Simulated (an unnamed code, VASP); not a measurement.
One calculation of NaTa3O2, two programs

```
Na Ta O
1.0
     6.15174    0.00000    0.00000
    -3.07587    5.32756    0.00000
     0.00000    0.00000    2.71870
Na Ta O
1 3 2
Direct
  0.00000 0.00000 0.00000
  0.00000 0.50000 0.50000
  0.50000 0.00000 0.50000
  0.50000 0.50000 0.50000
  0.66667 0.33333 0.00000
  0.33333 0.66667 0.00000
```

Alike in both runs: functional PBE; k mesh 4 × 4 × 5; occupations gaussian, width 0.2 eV; no spin polarisation.

The unnamed code relaxed the structure, and its values are those at the end. VASP's run is a single point on that final structure, the one shown.

```csv
,VASP,unnamed code
version,VASP 6.6.1,unnamed code
potentials or method,"VASP PAW PBE potentials, release 64 (Na_pv, Ta_pv, O)","scalar-relativistic, plane waves, PAW"
plane-wave cutoff (eV),600,420
valence electrons in the cell,52,60
```

|  | VASP | unnamed code | unnamed code less VASP |
| --- | --- | --- | --- |
| gap on the k mesh at the Fermi level (eV) | none | none | - |
| pressure (GPa) | 0.1 | -0.1 | -0.24 |

A gap of «none» marks a metal or a gap that the smearing closes. The functional is the same, so the differences come from potentials, cutoffs and numerics. VASP's potentials hold 52 valence electrons a cell and the unnamed code's 60, so a difference there can come from the potentials and not from the codes.

The k mesh is coarse, so the values compare programs but aren't converged. Spin-orbit coupling is off throughout.

How long it took:

- unnamed code: 59 s of wall time on 1 thread of an Intel Xeon at 2.5 GHz (Skylake/Cascade Lake), started by `dft run input.yaml --threads 1 --pin off --max-ram 2560MiB --backend cpu --events-out ev --progress --plain --runs-dir out`.

Each time is that of a single run on a host shared with other jobs, which can slow it. The unnamed code's time covers its whole relaxation, of 9 steps. The unnamed code was a development build. These times show the scale of the cost.
